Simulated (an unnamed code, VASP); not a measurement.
Two plane-wave programs on SnSe

File POSCAR:

```
SnSe
1.0
    0.0000000000      3.0021131564      3.0021131564
    2.9099482825      0.0000000000      3.0021131564
    2.9099482825      3.0021131564      0.0000000000
Sn Se
1 1
Direct
    0.0000000000      0.0000000000      0.0000000000
    0.5000000000      0.5000000000      0.5000000000
```

INCAR.step1

```
SYSTEM = SnSe
PREC     = Accurate       ! precision mode
ENCUT    = 520            ! plane-wave cutoff, eV
EDIFF    = 1E-5           ! SCF threshold, eV
ISMEAR   = 0              ! smearing method
SIGMA    = 0.01           ! smearing width, eV
LREAL    = .False.        ! projectors in reciprocal space
LASPH    = .True.         ! aspherical terms in the spheres
NELM     = 100            ! most SCF steps
ALGO     = Normal         ! electronic algorithm
ISIF     = 2              ! what is computed and relaxed
LWAVE    = .True.         ! write WAVECAR
NBANDS   = 17             ! bands
GGA      = PE             ! functional
KPAR     = 2
```

The input INCAR.step2:

```
SYSTEM = SnSe
PREC     = Accurate       ! precision mode
ENCUT    = 520            ! plane-wave cutoff, eV
EDIFF    = 1E-7           ! SCF threshold, eV
ISMEAR   = 0              ! smearing method
SIGMA    = 0.01           ! smearing width, eV
LREAL    = .False.        ! projectors in reciprocal space
LASPH    = .True.         ! aspherical terms in the spheres
NELM     = 100            ! most SCF steps
ALGO     = Normal         ! electronic algorithm
ISIF     = 2              ! what is computed and relaxed
LWAVE    = .False.        ! write WAVECAR
LCHARG   = .True.         ! write CHGCAR
GGA      = PE             ! functional
LHFCALC  = .True.         ! exact exchange
HFSCREEN = 0.2079         ! screening, 1/A
PRECFOCK = Normal       
LVHAR    = .True.       
NBANDS   = 17             ! bands
ISTART   = 1            
KPAR     = 2
```

File KPOINTS:

```
regular mesh
0
Gamma
  6 6 6
  0 0 0
```

Input for the unnamed code:

```yaml
crystal:
  lattice:
    - [0.0, 3.0021131564, 3.0021131564]
    - [2.9099482825, 0.0, 3.0021131564]
    - [2.9099482825, 3.0021131564, 0.0]
  atoms:
    - { symbol: Sn, position: [0.0, 0.0, 0.0] }
    - { symbol: Se, position: [0.5, 0.5, 0.5] }
kpoints:
  mp_grid: { grid: [6, 6, 6] }
  band_path:
    path:
      - [0.0, 0.0, 0.0]
      - [0.5, 0.0, 0.5]
      - [0.625, 0.25, 0.625]
      - [0.375, 0.375, 0.75]
      - [0.5, 0.5, 0.5]
      - [0.5, 0.25, 0.75]
      - [0.5, 0.475, 0.525]
    npoints: 1
hamiltonian:
  xc: hse06
scf:
  occupations: { method: fixed }
  n_extra_bands: 4
output:
  forces: true
  stress: true
  eigenvalues: true
```

Change from the starting cell: uniaxial_x strain -3.1%.

Alike in both runs: task single point; functional HSE06; k mesh 6 × 6 × 6; no spin polarisation.

|  | VASP | unnamed code |
| --- | --- | --- |
| version | VASP 6.6.1 | unnamed code |
| potentials or method | VASP PAW PBE potentials, release 64 (Sn_d, Se) | plane waves, PAW |
| plane-wave cutoff (eV) | 520 | 420 |
| occupations | gaussian, width 0.01 eV | fixed |
| valence electrons in the cell | 20 | 30 |

```csv
,VASP,unnamed code,unnamed code less VASP
gap on the k mesh at the Fermi level (eV),0.63,0.64,+0.010
pressure (GPa),1.7,1.7,+0.07
"traceless stress, the component that is largest in VASP (GPa)",3.10,3.11,+0.010
```

VASP's potentials hold 20 valence electrons a cell and the unnamed code's 30, so a difference there can come from the potentials and not from the codes. The unnamed code's warnings: stress exchange threshold loose, stress scf threshold loose.
